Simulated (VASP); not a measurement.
Here is a VASP 6.6.1 calculation.

File INCAR:

```
PREC     = Accurate       # precision mode
ENCUT    = 520            # plane-wave cutoff, eV
EDIFF    = 1E-7           # SCF threshold, eV
ISMEAR   = 0              # smearing method
SIGMA    = 0.02           # smearing width, eV
LREAL    = Auto         
LASPH    = T              # aspherical terms in the spheres
NELM     = 80             # most SCF steps
ALGO     = Normal         # electronic algorithm
ISIF     = 2              # what is computed and relaxed
LWAVE    = F              # write WAVECAR
LCHARG   = F              # write CHGCAR
GGA      = PE             # functional
NBANDS   = 49             # bands
```

The input KPOINTS:

```
regular mesh
0
Gamma
  4 4 4
```

POSCAR

```
H6C2SO2
1.0
    3.7696061520     -4.0253871417      0.0000000000
    3.7696061520      4.0253871417      0.0000000000
    0.0000000000      0.0000000000      8.1954325016
H C S O
12 4 2 4
Direct
    0.7996162574      0.2003837426      0.5304299760
    0.2003837426      0.7996162574      0.0304299760
    0.2003837426      0.7996162574      0.4695700240
    0.7996162574      0.2003837426      0.9695700240
    0.7652572085      0.4744004213      0.4142006808
    0.2347427915      0.5255995787      0.9142006808
    0.4744004213      0.7652572085      0.5857993192
    0.5255995787      0.2347427915      0.0857993192
    0.2347427915      0.5255995787      0.5857993192
    0.7652572085      0.4744004213      0.0857993192
    0.5255995787      0.2347427915      0.4142006808
    0.4744004213      0.7652572085      0.9142006808
    0.7221972224      0.2778027776      0.4203661104
    0.2778027776      0.7221972224      0.9203661104
    0.2778027776      0.7221972224      0.5796338896
    0.7221972224      0.2778027776      0.0796338896
    0.8594981419      0.1405018581      0.2500000000
    0.1405018581      0.8594981419      0.7500000000
    0.1201001532      0.2116455342      0.2500000000
    0.8798998468      0.7883544658      0.7500000000
    0.2116455342      0.1201001532      0.7500000000
    0.7883544658      0.8798998468      0.2500000000
```

Potentials or basis: VASP PAW PBE potentials, release 64 (H, C, S, O).

Launch:

```bash
$ cat potpaw_PBE.64/H/POTCAR potpaw_PBE.64/C/POTCAR potpaw_PBE.64/S/POTCAR potpaw_PBE.64/O/POTCAR > POTCAR
$ mpirun -np 1 vasp_std > vasp.out
```

(1) What does it give for the band gap on the k mesh?

(2) What does it give for the pressure?

(3) Estimate the largest force.

Answers

(1) 5.94 eV.

(2) -0.5 GPa.

(3) 0.200 eV/Å.

Caveat: this functional lacks dispersion, which holds the molecules together, so the pressure and a relaxed volume are unreliable.

Timing: the PBE single point behind this (22 atoms in its input) took 10 min on one MPI rank of virtual AMD Turin. The host was shared with other jobs.
